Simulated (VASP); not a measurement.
# Pt2Au in VASP: notebook

Runs on Pt2Au. Level: PBE. Tasks: single point.

Everything below comes from runs of VASP 6.6.1. Logs are shortened: lines on timing, memory, paths and dates and some standing lists are left out, and cuts for length are marked.

## 1. The cell of the first run

The cell holds a slab with vacuum, 3 atoms: a = 2.809 Å, b = 3.972 Å, c = 18.808 Å, α = 90.00°, β = 90.00°, γ = 90.00°.

## 2. Single point, PBE

The input, INCAR:

```
SYSTEM = Pt2Au
PREC = Accurate ; ENCUT = 520
EDIFF = 1E-7 ; ISMEAR = -1
SIGMA = 0.1 ; LREAL = .False.
LASPH = .True. ; NELM = 80
ALGO = Normal ; ISIF = 2
LWAVE = .False. ; LCHARG = .False.
LDIPOL = .True. ; IDIPOL = 3
DIPOL = 0.5 0.5 0.500 ; GGA = PE
NBANDS = 22
```

The input, KPOINTS:

```
Automatic mesh
0
Gamma
  14 10 1
  0 0 0
```

The input, POSCAR:

```
Pt2Au
1.0
    2.8085470218      0.0000000000      0.0000000000
    0.0000000000      3.9718852888      0.0000000000
    0.0000000000      0.0000000000     18.8085000000
Pt Au
2 1
Direct
    0.0000000000      0.0000000000      0.4299646002
    0.0000000000      0.0000000000      0.5700353923
    0.5000000000      0.5000000000      0.5000000075
```

Potentials or basis: VASP PAW PBE potentials, release 64 (Pt, Au).

Started as:

```console
$ cat potpaw_PBE.64/Pt/POTCAR potpaw_PBE.64/Au/POTCAR > POTCAR
$ mpirun -np 1 vasp_std > vasp.out
```

OUTCAR:

```text
SYSTEM = Pt2Au
   PREC = Accurate
   ENCUT = 520
   EDIFF = 1E-7
   ISMEAR = -1
   LREAL = .False.
   LASPH = .True.
   NELM = 80
   ISIF = 2
   GGA = PE

 ion  position               nearest neighbor table
   1  0.000  0.000  0.430-   2 2.63   3 2.77   3 2.77   3 2.77   3 2.77
   2  0.000  0.000  0.570-   1 2.63   3 2.77   3 2.77   3 2.77   3 2.77
   3  0.500  0.500  0.500-   2 2.77   2 2.77   2 2.77   2 2.77   1 2.77   1 2.77   1 2.77   1 2.77

  LATTYP: Found a simple orthorhombic cell.
 ALAT       =     2.8085470218
 B/A-ratio  =     1.4142135624
 C/A-ratio  =     6.6968791528

  Lattice vectors:

 A1 = (   2.8085470218,   0.0000000000,   0.0000000000)
 A2 = (   0.0000000000,   3.9718852888,   0.0000000000)
 A3 = (   0.0000000000,   0.0000000000,  18.8085000000)

Analysis of symmetry for initial positions (statically):
=====================================================================
 Subroutine PRICEL returns:
 Original cell was already a primitive cell.

 Routine SETGRP: Setting up the symmetry group for a
 simple orthorhombic supercell.

 Subroutine GETGRP returns: Found  8 space group operations
 (whereof  8 operations were pure point group operations)
 out of a pool of  8 trial point group operations.

The static configuration has the point symmetry D_2h.

Analysis of symmetry for dynamics (positions and initial velocities):
=====================================================================
 Subroutine PRICEL returns:
 Original cell was already a primitive cell.

 Routine SETGRP: Setting up the symmetry group for a
 simple orthorhombic supercell.

 Subroutine GETGRP returns: Found  8 space group operations
 (whereof  8 operations were pure point group operations)
 out of a pool of  8 trial point group operations.

The dynamic configuration has the point symmetry D_2h.

 Subroutine INISYM returns: Found  8 space group operations
 (whereof  8 operations are pure point group operations),
 and found     1 'primitive' translations

----------------------------------------------------------------------------------------

                                     Primitive cell

  volume of cell :     209.8131

  direct lattice vectors                    reciprocal lattice vectors
     2.808547022  0.000000000  0.000000000     0.356055993  0.000000000  0.000000000
     0.000000000  3.971885289  0.000000000     0.000000000  0.251769607  0.000000000
     0.000000000  0.000000000 18.808500000     0.000000000  0.000000000  0.053167451

  length of vectors
     2.808547022  3.971885289 18.808500000     0.356055993  0.251769607  0.053167451

  position of ions in fractional coordinates (direct lattice)
     0.000000000  0.000000000  0.429964600
     0.000000000  0.000000000  0.570035392
     0.500000000  0.500000000  0.500000007

  ion indices of the primitive-cell ions
   primitive index   ion index
                 1           1
                 2           2
                 3           3

----------------------------------------------------------------------------------------

 KPOINTS: Automatic mesh

Automatic generation of k-mesh.
 Grid dimensions read from file:
 generate k-points for:   14   10    1

 Generating k-lattice:

  Cartesian coordinates                     Fractional coordinates (reciprocal lattice)
     0.025432571  0.000000000  0.000000000     0.071428571  0.000000000  0.000000000
     0.000000000  0.025176961  0.000000000     0.000000000  0.100000000  0.000000000
     0.000000000  0.000000000  0.053167451     0.000000000  0.000000000  1.000000000

  Length of vectors
     0.025432571  0.025176961  0.053167451

  Shift w.r.t. Gamma in fractional coordinates (k-lattice)
     0.000000000  0.000000000  0.000000000

 Subroutine IBZKPT returns following result:
 ===========================================

 Found     48 irreducible k-points:

 Following reciprocal coordinates:
            Coordinates               Weight
  0.000000  0.000000  0.000000      1.000000
  0.071429  0.000000  0.000000      2.000000
  0.142857  0.000000  0.000000      2.000000
  0.214286  0.000000  0.000000      2.000000
  0.285714  0.000000  0.000000      2.000000
  0.357143  0.000000  0.000000      2.000000
[... 16 lines left out ...]
  0.428571  0.200000  0.000000      4.000000
  0.500000  0.200000  0.000000      2.000000
 [... further k-points ...]
   k-points           NKPTS =     48   k-points in BZ     NKDIM =     48   number of bands    NBANDS=     22
   number of dos      NEDOS =    301   number of ions     NIONS =      3
   total plane-waves  NPLWV = 100800
   dimension x,y,z NGX =    24 NGY =   30 NGZ =  140
   dimension x,y,z NGXF=    48 NGYF=   60 NGZF=  280
   ions per type =               2   1
   NGX,Y,Z   is equivalent  to a cutoff of  14.21, 12.56, 12.37 a.u.
   NGXF,Y,Z  is equivalent  to a cutoff of  28.41, 25.11, 24.75 a.u.
 SYSTEM =  Pt2Au
   PREC   = accura    normal or accurate (medium, high low for compatibility)
   ISTART =      0    job   : 0-new  1-cont  2-samecut
   ICHARG =      2    charge: 1-file 2-atom 10-const
   ISPIN  =      1    spin polarized calculation?
   LNONCOLLINEAR =      F non collinear calculations
   LSORBIT =      F    spin-orbit coupling
   LASPH  =      T    aspherical Exc in radial PAW
   ENCUT  =  520.0 eV  38.22 Ry    6.18 a.u.   5.22  7.39 34.97*2*pi/ulx,y,z
   NELM   =     80;   NELMIN=  2; NELMDL= -5     # of ELM steps
   EDIFF  = 0.1E-06   stopping-criterion for ELM
   LREAL  =      F    real-space projection
   EDIFFG = 0.1E-05   stopping-criterion for IOM
   NSW    =      0    number of steps for IOM
   IBRION =     -1    ionic relax: 0-MD 1-quasi-New 2-CG
   NFREE  =      0    steps in history (QN), initial steepest desc. (CG)
   ISIF   =      2    stress and relaxation
   ISYM   =      2    0-nonsym 1-usesym 2-fastsym
   POTIM  = 0.5000    time-step for ionic-motion
   TEBEG  =    0.0;   TEEND  =   0.0 temperature during run
   PSTRESS=    0.0 pullay stress
   NELECT =      31.0000    total number of electrons
   NUPDOWN=      -1.0000    fix difference up-down
   EMIN   =  10.00;   EMAX   =-10.00  energy-range for DOS
   EFERMI =   0.00;   METHOD = LEGACY
   ISMEAR =    -1;   SIGMA  =   0.10  broadening in eV -4-tet -1-fermi 0-gaus
   EFERMI_NEDOS =   21; number of points for ismear=-14 and -15
   IALGO  =     38    algorithm
   IMIX   =      4    mixing-type and parameters
     AMIX     =   0.40;   BMIX     =  1.00
     AMIX_MAG =   1.60;   BMIX_MAG =  1.00
  volume/ion in A,a.u.               =      69.94       471.96
  Fermi-wavevector in a.u.,A,eV,Ry     =   0.865468  1.635498 10.191247  0.749036
  Thomas-Fermi vector in A             =   1.983716
   LORBIT       =      0    0 simple, 1 ext, 2 COOP (PROOUT), +10 PAW based schemes
   GGA     = PE    functional components
   LHFCALC =     F    Hartree Fock is set to
   AEXX    =    0.0000 exact exchange contribution
   IVDW    =     0    specifies the selected vdW correction
   LEPSILON=     F    determine dielectric tensor
   LRPA    =     F    only Hartree local field effects (RPA)
 non-spin polarized calculation
  energy-cutoff  :      520.00
  volume of cell :      209.81
 maximum number of plane-waves:      5694
 NGX is ok and might be reduce to    24

 number of electron      31.0000004 magnetization

 dipolmoment           0.000000      0.000000     -0.000000 electrons x Angstroem

 Free energy of the ion-electron system (eV)
  ---------------------------------------------------
  ext. energy  EPLUGINS =         0.00000000
  ---------------------------------------------------
  free energy    TOTEN  =       -12.59930002 eV

  energy without entropy =      -12.43424790  energy(sigma->0) =      -12.51677396

 E-fermi :  -1.7181     XC(G=0):  -3.9791

 val. band max:       -1.7233322974   @ k =   0.0000   0.4000   0.0000
 cond. band min:      -1.6958351549   @ k =   0.0000   0.5000   0.0000
 fundamental gap:      0.0274971424
 Fermi energy:        -1.7181492938

 k-point     1 :       0.0000    0.0000    0.0000
  band No.  band energies     occupation
      1      -9.9259      2.00000
      2      -7.9858      2.00000
      3      -6.6133      2.00000
      4      -6.4213      2.00000
      5      -6.0768      2.00000
      6      -5.4164      2.00000
[... 14 lines left out ...]
     21       3.3631      0.00000
     22       4.6192      0.00000

 k-point     2 :       0.0714    0.0000    0.0000
  band No.  band energies     occupation
      1      -9.7985      2.00000
      2      -7.8715      2.00000
      3      -6.5673      2.00000
      4      -6.2805      2.00000
      5      -6.1157      2.00000
      6      -5.7383      2.00000
[... 14 lines left out ...]
     21       3.4619      0.00000
     22       4.7131      0.00000

 k-point     3 :       0.1429    0.0000    0.0000
  band No.  band energies     occupation
      1      -9.4387      2.00000
      2      -7.5556      2.00000
      3      -6.4240      2.00000
      4      -6.2405      2.00000
      5      -6.2306      2.00000
      6      -6.0945      2.00000
[... 14 lines left out ...]
     21       3.9770      0.00000
     22       4.9821      0.00000
[... 476 lines left out ...]
 k-point    23 :       0.4286    0.2000    0.0000
  band No.  band energies     occupation
      1      -7.8256      2.00000
      2      -7.5888      2.00000
      3      -7.0445      2.00000
      4      -6.7193      2.00000
      5      -5.7779      2.00000
      6      -5.4538      2.00000
[... 14 lines left out ...]
     21       5.5729      0.00000
     22       6.9241      0.00000

 k-point    24 :       0.5000    0.2000    0.0000
  band No.  band energies     occupation
      1      -7.8620      2.00000
      2      -7.5973      2.00000
      3      -7.0985      2.00000
      4      -6.7675      2.00000
      5      -5.8012      2.00000
      6      -5.3452      2.00000
[... 14 lines left out ...]
     21       5.8388      0.00000
     22       6.8421      0.00000

 [... further k-points ...]

------------------------ aborting loop because EDIFF is reached ----------------------------------------

 vacuum level on the upper side and lower side of the slab       (xc-potential included)        -0.078        -0.078

  FORCE on cell =-STRESS in cart. coord.  units (eV):
  Direction    XX          YY          ZZ          XY          YZ          ZX
  --------------------------------------------------------------------------------------
  -------------------------------------------------------------------------------------
  Total       -2.5932034      2.4903865      1.1148849      0.0000000      0.0000000      0.0000000
  in kB      -19.8022534     19.0171215      8.5134982      0.0000000      0.0000000      0.0000000
  external PRESSURE =       2.5761221 kB  Pullay stress =       0.0000000 kB

 VOLUME and BASIS-vectors are now :
 -----------------------------------------------------------------------------
  energy-cutoff  :      520.00
  volume of cell :      209.81
      direct lattice vectors                 reciprocal lattice vectors
     2.808547022  0.000000000  0.000000000     0.356055993  0.000000000  0.000000000
     0.000000000  3.971885289  0.000000000     0.000000000  0.251769607  0.000000000
     0.000000000  0.000000000 18.808500000     0.000000000  0.000000000  0.053167451

 POSITION                                       TOTAL-FORCE (eV/Angst)
 -----------------------------------------------------------------------------------
      0.00000      0.00000      8.08699         0.000000      0.000000     -0.438167
      0.00000      0.00000     10.72151         0.000000     -0.000000      0.438167
      1.40427      1.98594      9.40425         0.000000      0.000000      0.000000
 -----------------------------------------------------------------------------------
    total drift:                               -0.000000      0.000000     -0.000044

  FREE ENERGIE OF THE ION-ELECTRON SYSTEM (eV)
  ---------------------------------------------------
  free  energy   TOTEN  =       -12.5993000222 eV

  energy  without entropy=      -12.4342479043  energy(sigma->0) =      -12.51677396

 vacuum level on the upper side and lower side of the slab         3.391         3.391
```

Run time: 7.9 min. Hardware: 1 thread of Oxide Virtual Turin-like, shared host; peak memory 0.41 GiB.

Results:

```yaml
Free_energy: -12.5993 eV
Largest_force: 0.438 eV/Å
Band_gap_on_the_k_mesh: zero (an odd number of electrons rules out a gap without spin polarisation)
```

Forces in eV/Å, atoms in the order of the input:
```
Pt   0.000  0.000 -0.438
Pt   0.000  0.000  0.438
Au   0.000  0.000  0.000
```

Caveat: spin-orbit coupling is left out, which moves the levels of the heavy elements.

## 3. Single point, PBE

The input, INCAR:

```
PREC = Accurate
ENCUT = 520
EDIFF = 1E-6
ISMEAR = -1
SIGMA = 0.1
LREAL = False
LASPH = True
NELM = 60
ALGO = Normal
ISIF = 2
LWAVE = False
LCHARG = False
LDIPOL = True
IDIPOL = 3
DIPOL = 0.5 0.5 0.500
GGA = PE
NBANDS = 22
```

The input, KPOINTS:

```
Automatic mesh
0
Gamma
  14 10 1
```

POSCAR is that of step 2.

Potentials or basis: VASP PAW PBE potentials, release 64 (Pt, Au).

Started as:

```console
$ cat potpaw_PBE.64/Pt/POTCAR potpaw_PBE.64/Au/POTCAR > POTCAR
$ mpirun -np 1 vasp_std > vasp.out
```

OUTCAR:

```text
PREC = Accurate
   ENCUT = 520
   EDIFF = 1E-6
   ISMEAR = -1
   LREAL = False
   LASPH = True
   NELM = 60
   ISIF = 2
   GGA = PE

 ion  position               nearest neighbor table
   1  0.000  0.000  0.430-   2 2.63   3 2.77   3 2.77   3 2.77   3 2.77
   2  0.000  0.000  0.570-   1 2.63   3 2.77   3 2.77   3 2.77   3 2.77
   3  0.500  0.500  0.500-   2 2.77   2 2.77   2 2.77   2 2.77   1 2.77   1 2.77   1 2.77   1 2.77

  LATTYP: Found a simple orthorhombic cell.
 ALAT       =     2.8085470218
 B/A-ratio  =     1.4142135624
 C/A-ratio  =     6.6968791528

  Lattice vectors:

 A1 = (   2.8085470218,   0.0000000000,   0.0000000000)
 A2 = (   0.0000000000,   3.9718852888,   0.0000000000)
 A3 = (   0.0000000000,   0.0000000000,  18.8085000000)

Analysis of symmetry for initial positions (statically):
=====================================================================
 Subroutine PRICEL returns:
 Original cell was already a primitive cell.

 Routine SETGRP: Setting up the symmetry group for a
 simple orthorhombic supercell.

 Subroutine GETGRP returns: Found  8 space group operations
 (whereof  8 operations were pure point group operations)
 out of a pool of  8 trial point group operations.

The static configuration has the point symmetry D_2h.

Analysis of symmetry for dynamics (positions and initial velocities):
=====================================================================
 Subroutine PRICEL returns:
 Original cell was already a primitive cell.

 Routine SETGRP: Setting up the symmetry group for a
 simple orthorhombic supercell.

 Subroutine GETGRP returns: Found  8 space group operations
 (whereof  8 operations were pure point group operations)
 out of a pool of  8 trial point group operations.

The dynamic configuration has the point symmetry D_2h.

 Subroutine INISYM returns: Found  8 space group operations
 (whereof  8 operations are pure point group operations),
 and found     1 'primitive' translations

[... 119 lines left out ...]
  Thomas-Fermi vector in A             =   1.983716
   LORBIT       =      0    0 simple, 1 ext, 2 COOP (PROOUT), +10 PAW based schemes
   GGA     = PE    functional components
   LHFCALC =     F    Hartree Fock is set to
   AEXX    =    0.0000 exact exchange contribution
   IVDW    =     0    specifies the selected vdW correction
   LEPSILON=     F    determine dielectric tensor
   LRPA    =     F    only Hartree local field effects (RPA)
 non-spin polarized calculation
  energy-cutoff  :      520.00
  volume of cell :      209.81
 maximum number of plane-waves:      5694
 NGX is ok and might be reduce to    24

 number of electron      31.0000004 magnetization

 dipolmoment           0.000000      0.000000     -0.000000 electrons x Angstroem

 Free energy of the ion-electron system (eV)
  ---------------------------------------------------
  ext. energy  EPLUGINS =         0.00000000
  ---------------------------------------------------
  free energy    TOTEN  =       -12.59929958 eV

  energy without entropy =      -12.43424757  energy(sigma->0) =      -12.51677358

 E-fermi :  -1.7182     XC(G=0):  -3.9786

 val. band max:       -1.7233364598   @ k =   0.0000   0.4000   0.0000
 cond. band min:      -1.6958393062   @ k =   0.0000   0.5000   0.0000
 fundamental gap:      0.0274971536
 Fermi energy:        -1.7181532202

 k-point     1 :       0.0000    0.0000    0.0000
  band No.  band energies     occupation
      1      -9.9259      2.00000
      2      -7.9858      2.00000
      3      -6.6133      2.00000
      4      -6.4213      2.00000
      5      -6.0768      2.00000
      6      -5.4164      2.00000
[... 589 lines left out ...]
     21       5.8388      0.00000
     22       6.8422      0.00000

 [... further k-points ...]

------------------------ aborting loop because EDIFF is reached ----------------------------------------

 vacuum level on the upper side and lower side of the slab       (xc-potential included)        -0.155        -0.155

  FORCE on cell =-STRESS in cart. coord.  units (eV):
  Direction    XX          YY          ZZ          XY          YZ          ZX
  --------------------------------------------------------------------------------------
  -------------------------------------------------------------------------------------
  Total       -2.5932106      2.4903480      1.1149083      0.0000000      0.0000000      0.0000000
  in kB      -19.8023080     19.0168272      8.5136771      0.0000000      0.0000000      0.0000000
  external PRESSURE =       2.5760654 kB  Pullay stress =       0.0000000 kB

 VOLUME and BASIS-vectors are now :
 -----------------------------------------------------------------------------
  energy-cutoff  :      520.00
  volume of cell :      209.81
      direct lattice vectors                 reciprocal lattice vectors
     2.808547022  0.000000000  0.000000000     0.356055993  0.000000000  0.000000000
     0.000000000  3.971885289  0.000000000     0.000000000  0.251769607  0.000000000
     0.000000000  0.000000000 18.808500000     0.000000000  0.000000000  0.053167451

 POSITION                                       TOTAL-FORCE (eV/Angst)
 -----------------------------------------------------------------------------------
      0.00000      0.00000      8.08699         0.000000     -0.000000     -0.438135
      0.00000      0.00000     10.72151         0.000000      0.000000      0.438135
      1.40427      1.98594      9.40425         0.000000     -0.000000      0.000000
 -----------------------------------------------------------------------------------
    total drift:                                0.000000      0.000000     -0.000044

  FREE ENERGIE OF THE ION-ELECTRON SYSTEM (eV)
  ---------------------------------------------------
  free  energy   TOTEN  =       -12.5992995837 eV

  energy  without entropy=      -12.4342475685  energy(sigma->0) =      -12.51677358

 vacuum level on the upper side and lower side of the slab         3.337         3.337
```

OSZICAR:

```text
N       E                     dE             d eps       ncg     rms          rms(c)
DAV:   1     0.200706549509E+03    0.20071E+03   -0.11804E+04  2112   0.109E+03
DAV:   2    -0.197962564289E+01   -0.20269E+03   -0.18574E+03  2972   0.215E+02
DAV:   3    -0.133361352141E+02   -0.11357E+02   -0.10580E+02  2504   0.528E+01
[... 13 lines left out ...]
DAV:  17    -0.125992862327E+02   -0.84875E-05   -0.75306E-07  1608   0.222E-03    0.591E-04
DAV:  18    -0.125992911172E+02   -0.48845E-05   -0.65970E-07  1620   0.159E-03    0.413E-04
DAV:  19    -0.125992941141E+02   -0.29969E-05   -0.13773E-07  1566   0.132E-03    0.290E-04
DAV:  20    -0.125992987483E+02   -0.46342E-05   -0.18652E-07  1446   0.924E-04    0.217E-04
DAV:  21    -0.125992995837E+02   -0.83541E-06   -0.33917E-08  1512   0.584E-04
   1 F= -.12599300E+02 E0= -.12516774E+02  d E =-.165052E+00
```

stdout:

```text
POSCAR found type information on POSCAR PtAu
 POSCAR found :  2 types and       3 ions
 scaLAPACK will be used
 LDA part: xc-table for (Slater+PW92), standard interpolation
 POSCAR, INCAR and KPOINTS ok, starting setup
 FFT: planning ... GRIDC
 FFT: planning ... GRID_SOFT
 FFT: planning ... GRID
 WAVECAR not read
 entering main loop
```

Run time: 7.6 min. Hardware: 1 thread of Oxide Virtual Turin-like, shared host; peak memory 0.41 GiB.

Results:

```
Free energy            : -12.5993 eV
Largest force          : 0.438 eV/Å
Band gap on the k mesh : zero (an odd number of electrons rules out a gap without spin polarisation)
```

Forces in eV/Å, atoms in the order of the input:
```
Pt   0.000  0.000 -0.438
Pt   0.000  0.000  0.438
Au   0.000  0.000  0.000
```

Caveat: spin-orbit coupling is left out, which moves the levels of the heavy elements.

The gap in the log of VASP goes by the Fermi energy; the results here count the filled bands.